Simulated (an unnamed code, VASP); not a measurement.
InGaAs: VASP beside the unnamed code

```
In As Ga
1.0
     4.33535    0.00000    0.00000
    -2.16768    3.75453    0.00000
     0.00000    0.00000   17.66953
In As Ga
1 1 1
Direct
  0.33333 0.66667 0.26427
  0.66667 0.33333 0.22638
  0.66667 0.33333 0.35426
```

Alike in both runs: task single point; functional PBE; dispersion D3(BJ); k mesh 6 × 6 × 1; occupations gaussian, width 0.05 eV; collinear spin.

```csv
,VASP,unnamed code
version,VASP 6.6.1,unnamed code
potentials or method,"VASP PAW PBE potentials, release 64 (In_d, As, Ga_d), cutoff 400 eV","scalar-relativistic, plane waves, PAW"
valence electrons in the cell,31,41
```

VASP gave:

| Item | Value |
| --- | --- |
| gap on the k mesh at the Fermi level (eV) | none |
| rms of the force components (eV/Å) | 2.174 |
| net moment per atom (μB) | 0.00 |
| work function, face that differs most (eV) | 5.67 |

Question: Which values does the unnamed code return?

Answer: gap on the k mesh at the Fermi level (eV): none; rms of the force components (eV/Å): 2.149; net moment per atom (μB): 0.00; work function, face that differs most (eV): 5.68.

Atom by atom the forces differ by 0.024 eV/Å (rms over components). A gap of «none» marks a metal or a gap that the smearing closes. VASP's potentials hold 31 valence electrons a cell and the unnamed code's 41, so a difference there can come from the potentials and not from the codes. The unnamed code's warnings: filled band counts differ across k points, seeded moment not kept, stability check not made, xc potential rough in thin density.

Time and hardware:

|  | VASP | unnamed code |
| --- | --- | --- |
| wall time | not given | 20 s |
| run on | 1 core | 1 thread |
| processor | Intel Xeon 8259CL | Arm Neoverse V2 |
| launch command | `mpirun -np 1 vasp_std > vasp.out` | `dft run input.yaml --threads 1 --pin off --max-ram 3072MiB --backend cpu --events-out ev --progress --plain --runs-dir out` |

Each run was timed once on a shared host, so it is rough. A time includes anything else that the run computed. The unnamed code was a development build.
